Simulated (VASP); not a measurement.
Write the native input for VASP 6.6.1 that does the following.

| Quantity | Value |
| --- | --- |
| Task | single point |
| Functional | PBE |
| Dispersion | D3(BJ) |
| Potentials or basis | VASP PAW PBE potentials, release 64 (Hg) |
| Cutoff | 520 eV |
| k mesh | 18 × 18 × 10 |
| Occupations | gaussian, width 0.15 eV |
| Spin | no spin polarisation |
| Dipole correction | no |
| Further INCAR settings | ALGO = Fast; EDIFF = 1e-06; NBANDS = 19 |

The structure of Hg lies in POSCAR:

```
Hg
1.0
    3.3486035587      0.0000000000      0.0000000000
   -1.6743017794      2.8999757491      0.0000000000
    0.0000000000      0.0000000000      5.7214240405
Hg
2
Direct
    0.6666666667      0.3333333333      0.7500000000
    0.3333333333      0.6666666667      0.2500000000
```

These files were run (other wordings do the same):

INCAR

```
  PREC = Accurate
  ENCUT = 520
  EDIFF = 1E-6
  ISMEAR = 0
  SIGMA = 0.15
  LREAL = F
  LASPH = T
  NELM = 60
  ALGO = Fast
  ISIF = 2
  LWAVE = F
  LCHARG = T
  GGA = PE
  IVDW = 12
  LELF = T
  LVHAR = T
  NBANDS = 19
```

KPOINTS

```
Automatic mesh
0
Gamma
  18 18 10
```

Potentials or basis: VASP PAW PBE potentials, release 64 (Hg).

Command:

```bash
$ cat potpaw_PBE.64/Hg/POTCAR > POTCAR
$ mpirun -np 1 vasp_std > vasp.out
```

It gave:

| Quantity | Value |
| --- | --- |
| Pressure | -0.8 GPa |
| Band gap on the k mesh | zero (bands 12 and 13 overlap by 0.75 eV) |
| Dispersion energy per atom | -0.377 eV |

Caveat: spin-orbit coupling is left out, which moves the levels of the heavy elements.

Wall time 4.5 min on 1 thread of Intel Xeon 8259CL, with other jobs on the host, peak memory 0.34 GiB.
